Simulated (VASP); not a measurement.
A run of VASP 6.6.1 is set up as follows.

File INCAR:

```
PREC = Accurate ; ENCUT = 500
EDIFF = 1E-6 ; ISMEAR = 0
SIGMA = 0.3 ; LREAL = False
LASPH = True ; NELM = 120
ALGO = Normal ; ISIF = 2
LWAVE = False ; LCHARG = False
GGA = PE ; IVDW = 12
NBANDS = 16 ; GGA_COMPAT = False
```

The input KPOINTS:

```
regular mesh
0
Gamma
  1 1 1
```

File POSCAR:

```
NaAl3
1.0
   -2.1877210000      2.1877210000      3.9802060000
    2.1877210000     -2.1877210000      3.9802060000
    2.1877210000      2.1877210000     -3.9802060000
Na Al
1 3
Direct
    0.0084004052     -0.0469754768     -0.0472644027
    0.7456293241      0.2735840938      0.5200148238
    0.2188952607      0.7788328093      0.4099872417
    0.5466429598      0.4772702212      0.0068068620
```

Potentials or basis: VASP PAW PBE potentials, release 64 (Na_pv, Al).

The run is started by

```sh
$ cat potpaw_PBE.64/Na_pv/POTCAR potpaw_PBE.64/Al/POTCAR > POTCAR
$ mpirun -np 1 vasp_gam > vasp.out
```

Task: Predict the pressure.

Result: 18.5 GPa.

Task: Predict the dispersion energy per atom.

Result: -0.288 eV.

Task: Estimate the largest force.

Result: 1.932 eV/Å.

Forces on the atoms (eV/Å):
```
Na   0.595 -0.779  0.851
Al   0.422  0.580  0.334
Al  -0.197 -0.719  0.305
Al  -0.819  0.918 -1.489
```

Caveat: the k points lie up to 1.64 Å⁻¹ apart; so wide a smearing shifts energies and pressures; forces of over 1 eV/Å act on the atoms, so gaps and moduli don't describe the material at rest.

The PBE+D3(BJ) single point behind this (4 atoms in its input) took 6.3 s of wall time on one MPI rank of Intel Xeon Platinum 8375C (Ice Lake). The host was shared with other jobs.
